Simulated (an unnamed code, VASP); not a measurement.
GeP5: VASP beside the unnamed code

File INCAR:

```
  PREC = Accurate
  ENCUT = 600
  EDIFF = 1E-7
  ISMEAR = 0
  SIGMA = 0.1
  LREAL = F
  LASPH = T
  NELM = 80
  ALGO = Normal
  ISIF = 3
  LWAVE = F
  LCHARG = F
  GGA = PE
  IBRION = 2
  NSW = 100
  EDIFFG = -0.01
```

File KPOINTS:

```
Automatic mesh
0
Gamma
  10 10 10
```

The input POSCAR:

```
GeP5
1.0
    0.0000000000      3.7066400119      3.7066400119
    3.7066400119      0.0000000000      3.7066400119
    3.7066400119      3.7066400119      0.0000000000
Ge P
1 5
Direct
    0.0000000000      0.0000000000      0.0000000000
    0.2500000000      0.2500000000      0.2500000000
    0.6113756436      0.6113756436      0.6113756436
    0.1658730693      0.6113756436      0.6113756436
    0.6113756436      0.6113756436      0.1658730693
    0.6113756436      0.1658730693      0.6113756436
```

Input for the unnamed code:

```yaml
crystal:
  lattice:
    - [0.0, 3.7066400119, 3.7066400119]
    - [3.7066400119, 0.0, 3.7066400119]
    - [3.7066400119, 3.7066400119, 0.0]
  atoms:
    - { symbol: Ge, position: [0.0, 0.0, 0.0] }
    - { symbol: P, position: [0.25, 0.25, 0.25] }
    - { symbol: P, position: [0.6113756436, 0.6113756436, 0.6113756436] }
    - { symbol: P, position: [0.1658730693, 0.6113756436, 0.6113756436] }
    - { symbol: P, position: [0.6113756436, 0.6113756436, 0.1658730693] }
    - { symbol: P, position: [0.6113756436, 0.1658730693, 0.6113756436] }
basis:
  ecutwfc: 420
kpoints:
  mp_grid: { grid: [10, 10, 10] }
hamiltonian:
  xc: pbe
scf:
  occupations: { method: gaussian, width: 0.1 }
output:
  forces: true
  stress: true
  eigenvalues: true
relax:
  adjacent_minimum: "off"
  f_tol: 0.01
  max_steps: 80
  cell: { stress_tol: 0.05 }
```

Change from the starting cell: species swapped into the CaAu5 type (F-43m, No. 216).

Alike in both runs: task relaxation of cell and atoms; functional PBE; k mesh 10 × 10 × 10; occupations gaussian, width 0.1 eV; no spin polarisation.

|  | VASP | unnamed code |
| --- | --- | --- |
| version | VASP 6.6.1 | unnamed code |
| potentials or method | VASP PAW PBE potentials, release 64 (Ge_d, P) | scalar-relativistic, plane waves, PAW |
| plane-wave cutoff (eV) | 600 | 420 |
| valence electrons in the cell | 39 | 39 |

|  | VASP | unnamed code | unnamed code less VASP |
| --- | --- | --- | --- |
| gap on the k mesh at the Fermi level, each at its own relaxed structure (eV) | none | none | - |
| relaxed volume (Å³/atom) | 17.10 | 16.98 | -0.126 |
| relaxed length of the cell vector where the two differ most in proportion (Å) | 5.255 | 5.242 | -0.0130 |

A gap of «none» marks a metal or a gap that the smearing closes.

Cost of the runs:

|  | VASP | unnamed code |
| --- | --- | --- |
| wall time | not given | 53 s |
| run on | 1 core | 1 thread |
| processor | Intel Xeon 8259CL | Intel Xeon at 2.5 GHz (Skylake/Cascade Lake) |
| launch command | `mpirun -np 1 vasp_std > vasp.out` | `dft run input.yaml --threads 1 --pin off --max-ram 2560MiB --backend cpu --events-out ev --progress --plain --runs-dir out` |

Each time is that of a single run on a shared host, so it is rough. The unnamed code's time covers its whole relaxation, of 2 steps. The unnamed code was a development build. These times show the scale of the cost.
